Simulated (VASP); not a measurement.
# TiS2 (d.a) in VASP: single point with revPBE+D3(BJ)

Aim: the single point of TiS2 (d.a) with revPBE+D3(BJ).

Program: VASP 6.6.1. These are calculated values, not measurements. Logs are shortened: lines on timing, memory, paths and dates and some standing lists are left out, and cuts for length are marked.

### 1 The cell of the first run

The cell holds a slab with vacuum, 3 atoms: a = 3.367 Å, b = 3.367 Å, c = 21.060 Å, α = 90.00°, β = 90.00°, γ = 120.00°.

### 2 Single point, revPBE+D3(BJ)

Contents of INCAR:

```
PREC     = Accurate       # precision mode
ENCUT    = 400            # plane-wave cutoff, eV
EDIFF    = 1E-6           # SCF threshold, eV
ISMEAR   = 0              # smearing method
SIGMA    = 0.04           # smearing width, eV
LREAL    = False          # projectors in reciprocal space
LASPH    = True           # aspherical terms in the spheres
NELM     = 120            # most SCF steps
ALGO     = Normal         # electronic algorithm
ISIF     = 2              # what is computed and relaxed
LWAVE    = False          # write WAVECAR
LCHARG   = True           # write CHGCAR
LDIPOL   = True         
IDIPOL   = 3            
DIPOL    = 0.5 0.5 0.427
GGA      = RE             # functional
IVDW     = 12             # dispersion correction
LELF     = True           # ELF
LVHAR    = True         
LVACPOTAV= True         
NBANDS   = 19             # bands
GGA_COMPAT= False        
NELMDL   = -8
```

Contents of KPOINTS:

```
regular mesh
0
Gamma
  12 12 1
```

Contents of POSCAR:

```
TiS2
1.0
    3.3670971663      0.0000000000      0.0000000000
   -1.6835485832      2.9159916831      0.0000000000
    0.0000000000      0.0000000000     21.0600000000
S Ti
2 1
Direct
    0.3333333333      0.6666666667      0.3590197102
    0.6666666667      0.3333333333      0.4950567020
    0.0000000000      0.0000000000      0.4270654409
```

Potentials or basis: VASP PAW PBE potentials, release 64 (S, Ti_sv).

Launch:

```sh
cat potpaw_PBE.64/S/POTCAR potpaw_PBE.64/Ti_sv/POTCAR > POTCAR
mpirun -np 1 vasp_std > vasp.out
```

OUTCAR:

```text
PREC = Accurate
   ENCUT = 400
   EDIFF = 1E-6
   ISMEAR = 0
   LREAL = False
   LASPH = True
   NELM = 120
   ISIF = 2
   GGA = RE
   IVDW = 12
   NELMDL = -8
 IVDW          = 12

 ion  position               nearest neighbor table
   1  0.333  0.667  0.359-   3 2.42   3 2.42   3 2.42
   2  0.667  0.333  0.495-   3 2.41   3 2.41   3 2.41
   3  0.000  0.000  0.427-   2 2.41   2 2.41   2 2.41   1 2.42   1 2.42   1 2.42

  LATTYP: Found a hexagonal cell.
 ALAT       =     3.3670971663
 C/A-ratio  =     6.2546457556

  Lattice vectors:

 A1 = (   3.3670971663,   0.0000000000,   0.0000000000)
 A2 = (  -1.6835485832,   2.9159916831,   0.0000000000)
 A3 = (   0.0000000000,   0.0000000000,  21.0600000000)

Analysis of symmetry for initial positions (statically):
=====================================================================
 Subroutine PRICEL returns:
 Original cell was already a primitive cell.

 Routine SETGRP: Setting up the symmetry group for a
 hexagonal supercell.

 Subroutine GETGRP returns: Found  6 space group operations
 (whereof  6 operations were pure point group operations)
 out of a pool of 24 trial point group operations.

The static configuration has the point symmetry C_3v.

Analysis of symmetry for dynamics (positions and initial velocities):
=====================================================================
 Subroutine PRICEL returns:
 Original cell was already a primitive cell.

 Routine SETGRP: Setting up the symmetry group for a
 hexagonal supercell.

 Subroutine GETGRP returns: Found  6 space group operations
 (whereof  6 operations were pure point group operations)
 out of a pool of 24 trial point group operations.

The dynamic configuration has the point symmetry C_3v.

 Subroutine INISYM returns: Found  6 space group operations
 (whereof  6 operations are pure point group operations),
 and found     1 'primitive' translations

----------------------------------------------------------------------------------------

                                     Primitive cell

  volume of cell :     206.7761

  direct lattice vectors                    reciprocal lattice vectors
     3.367097166  0.000000000  0.000000000     0.296991726  0.171468253  0.000000000
    -1.683548583  2.915991683  0.000000000     0.000000000  0.342936506  0.000000000
     0.000000000  0.000000000 21.060000000     0.000000000  0.000000000  0.047483381

  length of vectors
     3.367097166  3.367097166 21.060000000     0.342936506  0.342936506  0.047483381

  position of ions in fractional coordinates (direct lattice)
     0.333333333  0.666666667  0.359019710
     0.666666667  0.333333333  0.495056702
     0.000000000  0.000000000  0.427065441

  ion indices of the primitive-cell ions
   primitive index   ion index
                 1           1
                 2           2
                 3           3

----------------------------------------------------------------------------------------

 KPOINTS: regular mesh

Automatic generation of k-mesh.
 Grid dimensions read from file:
 generate k-points for:   12   12    1

 Generating k-lattice:

  Cartesian coordinates                     Fractional coordinates (reciprocal lattice)
     0.024749311  0.014289021  0.000000000     0.083333333  0.000000000  0.000000000
     0.000000000  0.028578042  0.000000000     0.000000000  0.083333333  0.000000000
     0.000000000  0.000000000  0.047483381     0.000000000  0.000000000  1.000000000

  Length of vectors
     0.028578042  0.028578042  0.047483381

  Shift w.r.t. Gamma in fractional coordinates (k-lattice)
     0.000000000  0.000000000  0.000000000

 Subroutine IBZKPT returns following result:
 ===========================================

 Found     19 irreducible k-points:

 Following reciprocal coordinates:
            Coordinates               Weight
  0.000000  0.000000  0.000000      1.000000
  0.083333  0.000000  0.000000      6.000000
  0.166667  0.000000  0.000000      6.000000
  0.250000 -0.000000  0.000000      6.000000
  0.333333  0.000000  0.000000      6.000000
  0.416667 -0.000000  0.000000      6.000000
[... 11 lines left out ...]
  0.333333  0.250000  0.000000     12.000000
  0.333333  0.333333  0.000000      2.000000
   k-points           NKPTS =     19   k-points in BZ     NKDIM =     19   number of bands    NBANDS=     19
   number of dos      NEDOS =    301   number of ions     NIONS =      3
   total plane-waves  NPLWV =  80640
   dimension x,y,z NGX =    24 NGY =   24 NGZ =  140
   dimension x,y,z NGXF=    48 NGYF=   48 NGZF=  280
   ions per type =               2   1
   NGX,Y,Z   is equivalent  to a cutoff of  11.85, 11.85, 11.05 a.u.
   NGXF,Y,Z  is equivalent  to a cutoff of  23.70, 23.70, 22.10 a.u.
 SYSTEM =  unknown system
   PREC   = accura    normal or accurate (medium, high low for compatibility)
   ISTART =      0    job   : 0-new  1-cont  2-samecut
   ICHARG =      2    charge: 1-file 2-atom 10-const
   ISPIN  =      1    spin polarized calculation?
   LNONCOLLINEAR =      F non collinear calculations
   LSORBIT =      F    spin-orbit coupling
   LASPH  =      T    aspherical Exc in radial PAW
   ENCUT  =  400.0 eV  29.40 Ry    5.42 a.u.   5.49  5.49 34.34*2*pi/ulx,y,z
   NELM   =    120;   NELMIN=  2; NELMDL= -8     # of ELM steps
   EDIFF  = 0.1E-05   stopping-criterion for ELM
   LREAL  =      F    real-space projection
   EDIFFG = 0.1E-04   stopping-criterion for IOM
   NSW    =      0    number of steps for IOM
   IBRION =     -1    ionic relax: 0-MD 1-quasi-New 2-CG
   NFREE  =      0    steps in history (QN), initial steepest desc. (CG)
   ISIF   =      2    stress and relaxation
   ISYM   =      2    0-nonsym 1-usesym 2-fastsym
   POTIM  = 0.5000    time-step for ionic-motion
   TEBEG  =    0.0;   TEEND  =   0.0 temperature during run
   PSTRESS=    0.0 pullay stress
   NELECT =      24.0000    total number of electrons
   NUPDOWN=      -1.0000    fix difference up-down
   EMIN   =  10.00;   EMAX   =-10.00  energy-range for DOS
   EFERMI =   0.00;   METHOD = LEGACY
   ISMEAR =     0;   SIGMA  =   0.04  broadening in eV -4-tet -1-fermi 0-gaus
   EFERMI_NEDOS =   21; number of points for ismear=-14 and -15
   IALGO  =     38    algorithm
   IMIX   =      4    mixing-type and parameters
     AMIX     =   0.40;   BMIX     =  1.00
     AMIX_MAG =   1.60;   BMIX_MAG =  1.00
  volume/ion in A,a.u.               =      68.93       465.13
  Fermi-wavevector in a.u.,A,eV,Ry     =   0.798568  1.509074  8.676579  0.637711
  Thomas-Fermi vector in A             =   1.905504
   LORBIT       =      0    0 simple, 1 ext, 2 COOP (PROOUT), +10 PAW based schemes
   GGA     = RE    functional components
   LHFCALC =     F    Hartree Fock is set to
   AEXX    =    0.0000 exact exchange contribution
   IVDW    =    12    specifies the selected vdW correction
   LEPSILON=     F    determine dielectric tensor
   LRPA    =     F    only Hartree local field effects (RPA)
 non-spin polarized calculation
 Gauss-broadening in eV      SIGMA  =   0.04
  energy-cutoff  :      400.00
  volume of cell :      206.78
 maximum number of plane-waves:      3825
 NGX is ok and might be reduce to    24
   NGX = 11   NGY = 11   NGZ = 69

 dipolmoment           0.000000      0.000000      0.000076 electrons x Angstroem

 number of electron      24.0000007 magnetization

 dipolmoment           0.000000      0.000000     -0.000170 electrons x Angstroem

 Free energy of the ion-electron system (eV)
  ---------------------------------------------------
  ext. energy  EPLUGINS =         0.00000000
  ---------------------------------------------------
  free energy    TOTEN  =       -19.08261702 eV

  energy without entropy =      -19.08184036  energy(sigma->0) =      -19.08222869

 E-fermi :  -2.5163     XC(G=0):  -3.3070

 val. band max:       -2.5190981635   @ k =   0.5000  -0.0000   0.0000
 cond. band min:      -2.4708927175   @ k =   0.4167  -0.0000   0.0000
 fundamental gap:      0.0482054460
 Fermi energy:        -2.5162641295

 k-point     1 :       0.0000    0.0000    0.0000
  band No.  band energies     occupation
      1     -60.2878      2.00000
      2     -36.4733      2.00000
      3     -36.4186      2.00000
      4     -36.4186      2.00000
      5     -16.1924      2.00000
      6     -14.9902      2.00000
[... 11 lines left out ...]
     18       2.5370      0.00000
     19       2.7497      0.00000

 k-point     2 :       0.0833    0.0000    0.0000
  band No.  band energies     occupation
      1     -60.2869      2.00000
      2     -36.4713      2.00000
      3     -36.4284      2.00000
      4     -36.4208      2.00000
      5     -16.1085      2.00000
      6     -14.9607      2.00000
[... 11 lines left out ...]
     18       2.6775      0.00000
     19       2.8759      0.00000

 k-point     3 :       0.1667    0.0000    0.0000
  band No.  band energies     occupation
      1     -60.2842      2.00000
      2     -36.4661      2.00000
      3     -36.4550      2.00000
      4     -36.4269      2.00000
      5     -15.8685      2.00000
      6     -14.8784      2.00000
[... 11 lines left out ...]
     18       3.0573      0.00000
     19       3.2386      0.00000

 k-point     4 :       0.2500   -0.0000    0.0000
  band No.  band energies     occupation
      1     -60.2806      2.00000
      2     -36.4915      2.00000
      3     -36.4586      2.00000
      4     -36.4351      2.00000
      5     -15.5107      2.00000
      6     -14.7608      2.00000
[... 297 lines left out ...]
     18       4.9273      0.00000
     19       5.1616      0.00000

 k-point    18 :       0.3333    0.2500    0.0000
  band No.  band energies     occupation
      1     -60.2722      2.00000
      2     -36.5367      2.00000
      3     -36.4947      2.00000
      4     -36.4414      2.00000
      5     -14.4880      2.00000
      6     -14.4344      2.00000
[... 11 lines left out ...]
     18       5.0908      0.00000
     19       5.3275      0.00000

 k-point    19 :       0.3333    0.3333    0.0000
  band No.  band energies     occupation
      1     -60.2718      2.00000
      2     -36.5187      2.00000
      3     -36.5187      2.00000
      4     -36.4405      2.00000
      5     -14.4200      2.00000
      6     -14.4164      2.00000
[... 11 lines left out ...]
     18       5.1584      0.00000
     19       5.7824      0.00000

------------------------ aborting loop because EDIFF is reached ----------------------------------------

 Edisp (eV)   -1.69492

 E8    (eV) :    -1.1909

  FORCE on cell =-STRESS in cart. coord.  units (eV):
  Direction    XX          YY          ZZ          XY          YZ          ZX
  --------------------------------------------------------------------------------------
  -------------------------------------------------------------------------------------
  Total      -0.28511    -0.28511     0.05014     0.00000    -0.00000    -0.00000
  in kB      -2.20911    -2.20911     0.38854     0.00000    -0.00000    -0.00000
  external pressure =       -1.34 kB  Pullay stress =        0.00 kB

 VOLUME and BASIS-vectors are now :
 -----------------------------------------------------------------------------
  energy-cutoff  :      400.00
  volume of cell :      206.78
      direct lattice vectors                 reciprocal lattice vectors
     3.367097166  0.000000000  0.000000000     0.296991726  0.171468253  0.000000000
    -1.683548583  2.915991683  0.000000000     0.000000000  0.342936506  0.000000000
     0.000000000  0.000000000 21.060000000     0.000000000  0.000000000  0.047483381

 POSITION                                       TOTAL-FORCE (eV/Angst)
 -----------------------------------------------------------------------------------
     -0.00000      1.94399      7.56096         0.000000      0.000000     -0.050662
      1.68355      0.97200     10.42589        -0.000000      0.000000      0.059790
      0.00000      0.00000      8.99400         0.000000      0.000000     -0.009129
 -----------------------------------------------------------------------------------
    total drift:                                0.000000      0.000000     -0.000125

  FREE ENERGIE OF THE ION-ELECTRON SYSTEM (eV)
  ---------------------------------------------------
  free  energy   TOTEN  =       -20.7775369875 eV

  energy  without entropy=      -20.7767603237  energy(sigma->0) =      -20.77714866

 vacuum level on the upper side and lower side of the slab         3.089         3.092
```

Run time: 78 s. Hardware: 1 thread of Intel Xeon Platinum 8375C at 2.90GHz (Ice Lake), shared host; peak memory 0.28 GiB.

What came out:

| Item | Value |
| --- | --- |
| Free energy | -20.7775 eV |
| Largest force | 0.060 eV/Å |
| Band gap on the k mesh | zero (band 12 reaches -2.46 eV, above the bottom of band 13 at -2.52 eV) |
| Dispersion energy per atom | -0.565 eV |

Forces in eV/Å, atoms in the order of the input:
```
S    0.000  0.000 -0.051
S    0.000  0.000  0.060
Ti   0.000  0.000 -0.009
```

Levels at points of the mesh, in eV from the Fermi level:
```csv
k point,band 9,band 10,band 11,band 12,band 13,band 14,band 15,band 16
"(0.00, 0.00, 0.00)",-2.75,-1.55,0.05,0.05,0.47,0.47,1.04,3.64
"(0.50, 0.00, 0.00)",-2.97,-2.76,-2.03,-1.37,0.00,1.57,1.99,3.63
```

Caveat: the PAW data sets were made with another functional, which shifts forces and pressure a little.
